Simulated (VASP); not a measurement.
# ZnAu (Pm-3m) in VASP: a series of runs

Runs on ZnAu. Level: PBE. Tasks: single point, relaxation of cell and atoms.

All numbers are computed with VASP 6.6.1; they aren't measurements. Logs are shortened: lines on timing, memory, paths and dates and some standing lists are left out, and cuts for length are marked.

## Step 1: The cell of the first run

It takes space group Pm-3m (No. 221, cubic). The conventional cell has a = 3.110 Å, b = 3.110 Å, c = 3.110 Å, α = 90.00°, β = 90.00°, γ = 90.00°. Zn (site symmetry m-3m) has 8 Au at 2.69 Å and 6 Zn at 3.11 Å within 3.6 Å. Within 3.6 Å of Au (site symmetry m-3m) lie 8 Zn at 2.69 Å and 6 Au at 3.11 Å.

## Step 2: Single point, PBE

File INCAR:

```
PREC     = Accurate       # precision mode
ENCUT    = 500            # plane-wave cutoff, eV
EDIFF    = 1E-6           # SCF threshold, eV
ISMEAR   = 0              # smearing method
SIGMA    = 0.1            # smearing width, eV
LREAL    = False          # projectors in reciprocal space
LASPH    = True           # aspherical terms in the spheres
NELM     = 120            # most SCF steps
ALGO     = Normal         # electronic algorithm
ISIF     = 2              # what is computed and relaxed
LWAVE    = False          # write WAVECAR
LCHARG   = False          # write CHGCAR
GGA      = PE             # functional
NBANDS   = 18             # bands
GGA_COMPAT= False
```

File KPOINTS:

```
regular mesh
0
Gamma
  6 6 6
```

File POSCAR:

```
ZnAu
1.0
    3.1096651257      0.0000000000      0.0000000000
    0.0000000000      3.1096651257      0.0000000000
    0.0000000000      0.0000000000      3.1096651257
Zn Au
1 1
Direct
    0.5000000000      0.5000000000      0.5000000000
    0.0000000000      0.0000000000      0.0000000000
```

Potentials or basis: VASP PAW PBE potentials, release 64 (Zn, Au).

Command:

```bash
$ cat potpaw_PBE.64/Zn/POTCAR potpaw_PBE.64/Au/POTCAR > POTCAR
$ mpirun -np 1 vasp_std > vasp.out
```

OUTCAR:

```text
PREC = Accurate
   ENCUT = 500
   EDIFF = 1E-6
   ISMEAR = 0
   LREAL = False
   LASPH = True
   NELM = 120
   ISIF = 2
   GGA = PE

 ion  position               nearest neighbor table
   1  0.500  0.500  0.500-   2 2.69   2 2.69   2 2.69   2 2.69   2 2.69   2 2.69   2 2.69   2 2.69

   2  0.000  0.000  0.000-   1 2.69   1 2.69   1 2.69   1 2.69   1 2.69   1 2.69   1 2.69   1 2.69

  LATTYP: Found a simple cubic cell.
 ALAT       =     3.1096651257

  Lattice vectors:

 A1 = (   3.1096651257,   0.0000000000,   0.0000000000)
 A2 = (   0.0000000000,   3.1096651257,   0.0000000000)
 A3 = (   0.0000000000,   0.0000000000,   3.1096651257)

Analysis of symmetry for initial positions (statically):
=====================================================================
 Subroutine PRICEL returns:
 Original cell was already a primitive cell.

 Routine SETGRP: Setting up the symmetry group for a
 simple cubic supercell.

 Subroutine GETGRP returns: Found 48 space group operations
 (whereof 48 operations were pure point group operations)
 out of a pool of 48 trial point group operations.

The static configuration has the point symmetry O_h .

Analysis of symmetry for dynamics (positions and initial velocities):
=====================================================================
 Subroutine PRICEL returns:
 Original cell was already a primitive cell.

 Routine SETGRP: Setting up the symmetry group for a
 simple cubic supercell.

 Subroutine GETGRP returns: Found 48 space group operations
 (whereof 48 operations were pure point group operations)
 out of a pool of 48 trial point group operations.

The dynamic configuration has the point symmetry O_h .

 Subroutine INISYM returns: Found 48 space group operations
 (whereof 48 operations are pure point group operations),
 and found     1 'primitive' translations

----------------------------------------------------------------------------------------

                                     Primitive cell

  volume of cell :      30.0705

  direct lattice vectors                    reciprocal lattice vectors
     3.109665126  0.000000000  0.000000000     0.321578035  0.000000000  0.000000000
     0.000000000  3.109665126  0.000000000     0.000000000  0.321578035  0.000000000
     0.000000000  0.000000000  3.109665126     0.000000000  0.000000000  0.321578035

  length of vectors
     3.109665126  3.109665126  3.109665126     0.321578035  0.321578035  0.321578035

  position of ions in fractional coordinates (direct lattice)
     0.500000000  0.500000000  0.500000000
     0.000000000  0.000000000  0.000000000

  ion indices of the primitive-cell ions
   primitive index   ion index
                 1           1
                 2           2

----------------------------------------------------------------------------------------

 KPOINTS: regular mesh

Automatic generation of k-mesh.
 Grid dimensions read from file:
 generate k-points for:    6    6    6

 Generating k-lattice:

  Cartesian coordinates                     Fractional coordinates (reciprocal lattice)
     0.053596339  0.000000000  0.000000000     0.166666667  0.000000000  0.000000000
     0.000000000  0.053596339  0.000000000     0.000000000  0.166666667  0.000000000
     0.000000000  0.000000000  0.053596339     0.000000000  0.000000000  0.166666667

  Length of vectors
     0.053596339  0.053596339  0.053596339

  Shift w.r.t. Gamma in fractional coordinates (k-lattice)
     0.000000000  0.000000000  0.000000000

 Subroutine IBZKPT returns following result:
 ===========================================

 Found     20 irreducible k-points:

 Following reciprocal coordinates:
            Coordinates               Weight
  0.000000  0.000000  0.000000      1.000000
  0.166667  0.000000  0.000000      6.000000
  0.333333  0.000000  0.000000      6.000000
  0.500000  0.000000  0.000000      3.000000
  0.166667  0.166667  0.000000     12.000000
  0.333333  0.166667  0.000000     24.000000
[... 12 lines left out ...]
  0.500000  0.500000  0.333333      6.000000
  0.500000  0.500000  0.500000      1.000000
   k-points           NKPTS =     20   k-points in BZ     NKDIM =     20   number of bands    NBANDS=     18
   number of dos      NEDOS =    301   number of ions     NIONS =      2
   total plane-waves  NPLWV =  13824
   dimension x,y,z NGX =    24 NGY =   24 NGZ =   24
   dimension x,y,z NGXF=    48 NGYF=   48 NGZF=   48
   ions per type =               1   1
   NGX,Y,Z   is equivalent  to a cutoff of  12.83, 12.83, 12.83 a.u.
   NGXF,Y,Z  is equivalent  to a cutoff of  25.66, 25.66, 25.66 a.u.
 SYSTEM =  unknown system
   PREC   = accura    normal or accurate (medium, high low for compatibility)
   ISTART =      0    job   : 0-new  1-cont  2-samecut
   ICHARG =      2    charge: 1-file 2-atom 10-const
   ISPIN  =      1    spin polarized calculation?
   LNONCOLLINEAR =      F non collinear calculations
   LSORBIT =      F    spin-orbit coupling
   LASPH  =      T    aspherical Exc in radial PAW
   ENCUT  =  500.0 eV  36.75 Ry    6.06 a.u.   5.67  5.67  5.67*2*pi/ulx,y,z
   NELM   =    120;   NELMIN=  2; NELMDL= -5     # of ELM steps
   EDIFF  = 0.1E-05   stopping-criterion for ELM
   LREAL  =      F    real-space projection
   EDIFFG = 0.1E-04   stopping-criterion for IOM
   NSW    =      0    number of steps for IOM
   IBRION =     -1    ionic relax: 0-MD 1-quasi-New 2-CG
   NFREE  =      0    steps in history (QN), initial steepest desc. (CG)
   ISIF   =      2    stress and relaxation
   ISYM   =      2    0-nonsym 1-usesym 2-fastsym
   POTIM  = 0.5000    time-step for ionic-motion
   TEBEG  =    0.0;   TEEND  =   0.0 temperature during run
   PSTRESS=    0.0 pullay stress
   NELECT =      23.0000    total number of electrons
   NUPDOWN=      -1.0000    fix difference up-down
   EMIN   =  10.00;   EMAX   =-10.00  energy-range for DOS
   EFERMI =   0.00;   METHOD = LEGACY
   ISMEAR =     0;   SIGMA  =   0.10  broadening in eV -4-tet -1-fermi 0-gaus
   EFERMI_NEDOS =   21; number of points for ismear=-14 and -15
   IALGO  =     38    algorithm
   IMIX   =      4    mixing-type and parameters
     AMIX     =   0.40;   BMIX     =  1.00
     AMIX_MAG =   1.60;   BMIX_MAG =  1.00
  volume/ion in A,a.u.               =      15.04       101.46
  Fermi-wavevector in a.u.,A,eV,Ry     =   1.497168  2.829237 30.497616  2.241512
  Thomas-Fermi vector in A             =   2.609090
   LORBIT       =      0    0 simple, 1 ext, 2 COOP (PROOUT), +10 PAW based schemes
   GGA     = PE    functional components
   LHFCALC =     F    Hartree Fock is set to
   AEXX    =    0.0000 exact exchange contribution
   IVDW    =     0    specifies the selected vdW correction
   LEPSILON=     F    determine dielectric tensor
   LRPA    =     F    only Hartree local field effects (RPA)
 non-spin polarized calculation
 Gauss-broadening in eV      SIGMA  =   0.10
  energy-cutoff  :      500.00
  volume of cell :       30.07
 maximum number of plane-waves:       784
 NGX is ok and might be reduce to    24
   NGX = 11   NGY = 11   NGZ = 11

 number of electron      22.9999961 magnetization

 Free energy of the ion-electron system (eV)
  ---------------------------------------------------
  ext. energy  EPLUGINS =         0.00000000
  ---------------------------------------------------
  free energy    TOTEN  =        -4.63406837 eV

  energy without entropy =       -4.62469041  energy(sigma->0) =       -4.62937939

 E-fermi :   7.6849     XC(G=0): -12.5855

 val. band max:        7.6806422383   @ k =   0.3333   0.3333   0.0000
 cond. band min:       7.7408844924   @ k =   0.3333   0.1667   0.1667
 fundamental gap:      0.0602422540
 Fermi energy:         7.6849281852

 k-point     1 :       0.0000    0.0000    0.0000
  band No.  band energies     occupation
      1      -3.4122      2.00000
      2      -0.7678      2.00000
      3      -0.7678      2.00000
      4       0.0155      2.00000
      5       0.0155      2.00000
      6       0.0155      2.00000
[... 10 lines left out ...]
     17      19.9386      0.00000
     18      25.9896      0.00000

 k-point     2 :       0.1667    0.0000    0.0000
  band No.  band energies     occupation
      1      -2.9115      2.00000
      2      -0.6500      2.00000
      3      -0.6164      2.00000
      4       0.0118      2.00000
      5       0.0118      2.00000
      6       0.0591      2.00000
[... 10 lines left out ...]
     17      22.3320      0.00000
     18      25.6502      0.00000

 k-point     3 :       0.3333    0.0000    0.0000
  band No.  band energies     occupation
      1      -1.5635      2.00000
      2      -0.3776      2.00000
      3      -0.3274      2.00000
      4       0.0131      2.00000
      5       0.0131      2.00000
      6       0.1500      2.00000
[... 10 lines left out ...]
     17      22.4875      0.00000
     18      22.5672      0.00000

 k-point     4 :       0.5000    0.0000    0.0000
  band No.  band energies     occupation
      1      -0.3407      2.00000
      2      -0.2538      2.00000
      3      -0.2124      2.00000
      4       0.0195      2.00000
      5       0.0195      2.00000
      6       0.1975      2.00000
[... 10 lines left out ...]
     17      19.0822      0.00000
     18      19.2445      0.00000

 k-point     5 :       0.1667    0.1667    0.0000
  band No.  band energies     occupation
      1      -2.4426      2.00000
      2      -0.5582      2.00000
      3      -0.4766      2.00000
      4      -0.0711      2.00000
      5       0.0131      2.00000
      6       0.1217      2.00000
[... 10 lines left out ...]
     17      22.3027      0.00000
     18      22.9151      0.00000

 k-point     6 :       0.3333    0.1667    0.0000
  band No.  band energies     occupation
      1      -1.2869      2.00000
      2      -0.4099      2.00000
      3      -0.1941      2.00000
      4      -0.1097      2.00000
      5       0.1007      2.00000
      6       0.1481      2.00000
[... 10 lines left out ...]
     17      22.1874      0.00000
     18      22.6471      0.00000

 k-point     7 :       0.5000    0.1667    0.0000
  band No.  band energies     occupation
      1      -0.5508      2.00000
      2      -0.4381      2.00000
      3      -0.0943      2.00000
      4      -0.0765      2.00000
      5       0.0260      2.00000
      6       0.7429      2.00000
[... 10 lines left out ...]
     17      19.7261      0.00000
     18      22.3727      0.00000

 k-point     8 :       0.3333    0.3333    0.0000
  band No.  band energies     occupation
      1      -0.9745      2.00000
      2      -0.5857      2.00000
      3      -0.2598      2.00000
      4      -0.0877      2.00000
      5       0.1116      2.00000
      6       0.7269      2.00000
[... 10 lines left out ...]
     17      21.7033      0.00000
     18      22.3614      0.00000
[... 145 lines left out ...]
     17      19.9952      0.00000
     18      22.4371      0.00000

 k-point    16 :       0.5000    0.5000    0.1667
  band No.  band energies     occupation
      1      -0.7531      2.00000
      2      -0.6885      2.00000
      3      -0.3578      2.00000
      4      -0.3578      2.00000
      5       0.3833      2.00000
      6       1.0202      2.00000
[... 10 lines left out ...]
     17      18.7966      0.00000
     18      20.2271      0.00000

 k-point    17 :       0.3333    0.3333    0.3333
  band No.  band energies     occupation
      1      -0.4761      2.00000
      2      -0.2749      2.00000
      3      -0.2749      2.00000
      4       0.0601      2.00000
      5       0.0601      2.00000
      6       0.4991      2.00000
[... 10 lines left out ...]
     17      16.6916      0.00000
     18      21.2001      0.00000

 k-point    18 :       0.5000    0.3333    0.3333
  band No.  band energies     occupation
      1      -0.4934      2.00000
      2      -0.3768      2.00000
      3      -0.2571      2.00000
      4       0.0149      2.00000
      5       0.1711      2.00000
      6       1.0061      2.00000
[... 10 lines left out ...]
     17      17.5870      0.00000
     18      18.9411      0.00000

 k-point    19 :       0.5000    0.5000    0.3333
  band No.  band energies     occupation
      1      -0.4093      2.00000
      2      -0.3208      2.00000
      3      -0.3208      2.00000
      4      -0.0664      2.00000
      5       0.3882      2.00000
      6       0.9772      2.00000
[... 10 lines left out ...]
     17      15.8593      0.00000
     18      15.8593      0.00000

 k-point    20 :       0.5000    0.5000    0.5000
  band No.  band energies     occupation
      1      -0.2693      2.00000
      2      -0.2693      2.00000
      3      -0.2693      2.00000
      4       0.3906      2.00000
      5       0.3906      2.00000
      6       0.8479      2.00000
[... 10 lines left out ...]
     17      13.6273      0.00000
     18      13.6273      0.00000

------------------------ aborting loop because EDIFF is reached ----------------------------------------

  FORCE on cell =-STRESS in cart. coord.  units (eV):
  Direction    XX          YY          ZZ          XY          YZ          ZX
  --------------------------------------------------------------------------------------
  -------------------------------------------------------------------------------------
  Total        1.9818348      1.9818348      1.9818348     -0.0000000      0.0000000     -0.0000000
  in kB      105.5934932    105.5934932    105.5934932     -0.0000000      0.0000000     -0.0000000
  external PRESSURE =     105.5934932 kB  Pullay stress =       0.0000000 kB

 VOLUME and BASIS-vectors are now :
 -----------------------------------------------------------------------------
  energy-cutoff  :      500.00
  volume of cell :       30.07
      direct lattice vectors                 reciprocal lattice vectors
     3.109665126  0.000000000  0.000000000     0.321578035  0.000000000  0.000000000
     0.000000000  3.109665126  0.000000000     0.000000000  0.321578035  0.000000000
     0.000000000  0.000000000  3.109665126     0.000000000  0.000000000  0.321578035

 POSITION                                       TOTAL-FORCE (eV/Angst)
 -----------------------------------------------------------------------------------
      1.55483      1.55483      1.55483         0.000000      0.000000      0.000000
      0.00000      0.00000      0.00000         0.000000      0.000000      0.000000
 -----------------------------------------------------------------------------------
    total drift:                                0.000000      0.000000     -0.000000

  FREE ENERGIE OF THE ION-ELECTRON SYSTEM (eV)
  ---------------------------------------------------
  free  energy   TOTEN  =        -4.6340683686 eV

  energy  without entropy=       -4.6246904103  energy(sigma->0) =       -4.62937939
```

Wall time 7 s (1 thread of Intel Xeon Platinum 8488C (Sapphire Rapids), shared host); peak memory 0.14 GiB.

Results:

```
Free energy : -4.6341 eV
Pressure    : 10.6 GPa
```

Caveat: spin-orbit coupling is left out, which moves the levels of the heavy elements.

## Step 3: Single point, PBE

This run uses another cell than the first one, of 16.28 Å³/atom, 1.083 times its volume.

INCAR: that of step 2 with these lines changed.

```diff
@@ -11,4 +11,6 @@
 LWAVE    = False          # write WAVECAR
-LCHARG   = False          # write CHGCAR
+LCHARG   = True           # write CHGCAR
 GGA      = PE             # functional
+LELF     = True           # ELF
+LVHAR    = True         
 NBANDS   = 18             # bands
```

File KPOINTS:

```
Automatic mesh
0
Gamma
  6 6 6
```

File POSCAR:

```
ZnAu
1.0
    3.1930421585      0.0000000000      0.0000000000
    0.0000000000      3.1930421585      0.0000000000
    0.0000000000      0.0000000000      3.1930421585
Zn Au
1 1
Direct
    0.5000000000      0.5000000000      0.5000000000
    0.0000000000      0.0000000000      0.0000000000
```

Potentials or basis: VASP PAW PBE potentials, release 64 (Zn, Au).

Command:

```bash
$ cat potpaw_PBE.64/Zn/POTCAR potpaw_PBE.64/Au/POTCAR > POTCAR
$ mpirun -np 1 vasp_std > vasp.out
```

It took 9.4 s on 1 thread of Intel Xeon Platinum 8488C (Sapphire Rapids), shared host; peak memory 0.14 GiB.

The run converged. Its results:

```
Free energy : -4.7084 eV
Pressure    : -0.3 GPa
```

Levels at points of the mesh, in eV from the Fermi level:
| k point | band 7 | band 8 | band 9 | band 10 | band 11 | band 12 | band 13 | band 14 | band 15 | band 16 |
| --- | --- | --- | --- | --- | --- | --- | --- | --- | --- | --- |
| (0.00, 0.00, 0.00) | -5.36 | -5.36 | -3.77 | -3.77 | -3.77 | 4.85 | 4.85 | 4.85 | 8.23 | 11.74 |
| (0.50, 0.00, 0.00) | -5.64 | -5.38 | -4.84 | -4.84 | -3.90 | -2.47 | 10.26 | 10.75 | 10.75 | 10.79 |
| (0.50, 0.50, 0.00) | -5.01 | -4.10 | -4.10 | -3.22 | -1.88 | -1.88 | 0.60 | 2.15 | 10.09 | 12.44 |
| (0.50, 0.50, 0.50) | -6.24 | -6.24 | -3.17 | -3.17 | 1.20 | 3.23 | 3.63 | 3.63 | 3.63 | 5.60 |

Caveat: spin-orbit coupling is left out, which moves the levels of the heavy elements.

## Step 4: Relaxation of cell and atoms, PBE

File INCAR:

```
SYSTEM = ZnAu
ALGO     = Normal         ! electronic algorithm
EDIFF    = 1E-7           ! SCF threshold, eV
EDIFFG   = -0.05          ! ionic threshold
ENCUT    = 500            ! plane-wave cutoff, eV
GGA      = PE             ! functional
GGA_COMPAT= .False.      
IBRION   = 2              ! ionic algorithm
ISIF     = 3              ! what is computed and relaxed
ISMEAR   = 0              ! smearing method
LASPH    = .True.         ! aspherical terms in the spheres
LCHARG   = .False.        ! write CHGCAR
LREAL    = .False.        ! projectors in reciprocal space
LWAVE    = .False.        ! write WAVECAR
NELM     = 120            ! most SCF steps
NELMIN   = 4            
NSW      = 80             ! ionic steps
PREC     = Accurate       ! precision mode
SIGMA    = 0.1            ! smearing width, eV
```

File KPOINTS:

```
k-points
0
Gamma
  6 6 6
  0 0 0
```

File POSCAR:

```
ZnAu
1.0
    3.1096651257      0.0000000000      0.0000000000
    0.0000000000      3.1096651257      0.0000000000
    0.0000000000      0.0000000000      3.1096651257
Zn Au
1 1
Direct
    0.5000000000      0.5000000000      0.5000000000
    0.0000000000      0.0000000000      0.0000000000
```

Command:

```bash
$ cat potpaw_PBE.64/Zn/POTCAR potpaw_PBE.64/Au/POTCAR > POTCAR
$ mpirun -np 1 vasp_std > vasp.out
```

Wall time 17 s (1 thread of Intel Xeon Platinum 8488C (Sapphire Rapids), shared host); peak memory 0.14 GiB.

It converged, with:

```yaml
Free_energy: -4.7073 eV
Relaxed_volume: 16.24 Å³/atom
Relaxed_cell: a = 3.191 Å, b = 3.191 Å, c = 3.191 Å, α = 90.00°, β = 90.00°, γ = 90.00°
Space_group_after_relaxing_to_0.05_Å: Pm-3m (No. 221)
Energy_gained_by_relaxing: 36.6 meV/atom
Ionic_steps: 3
Pressure_after_relaxing: 0.0 GPa
```

The path:
| step | energy change (eV) | largest force (eV/Å) | pressure (GPa) | volume (Å³) |
| --- | --- | --- | --- | --- |
| 1 | 0.0000 | 0.0000 | 10.54 | 30.07 |
| 2 | -0.0296 | 0.0000 | -6.19 | 34.58 |
| 3 | -0.0732 | 0.0000 | -0.02 | 32.48 |

Final structure:
```
CELL_PARAMETERS angstrom
3.19063 0.00000 0.00000
0.00000 3.19063 0.00000
0.00000 0.00000 3.19063
ATOMIC_POSITIONS crystal
Zn 0.50000 0.50000 0.50000
Au 0.00000 0.00000 0.00000
```

Levels at points of the mesh, in eV from the Fermi level:
```tsv
k point	band 8	band 9	band 10	band 11	band 12	band 13	band 14	band 15
(0.00, 0.00, 0.00)	-5.37	-3.77	-3.77	-3.77	4.85	4.85	4.85	8.25
(0.50, 0.00, 0.00)	-5.39	-4.85	-4.85	-3.91	-2.47	10.26	10.76	10.76
(0.50, 0.50, 0.00)	-4.11	-4.11	-3.22	-1.89	-1.89	0.60	2.17	10.10
(0.50, 0.50, 0.50)	-6.25	-3.17	-3.17	1.20	3.24	3.63	3.63	3.63
```

Caveat: spin-orbit coupling is left out, which moves the levels of the heavy elements.

(Continued in part 2 of 2.)
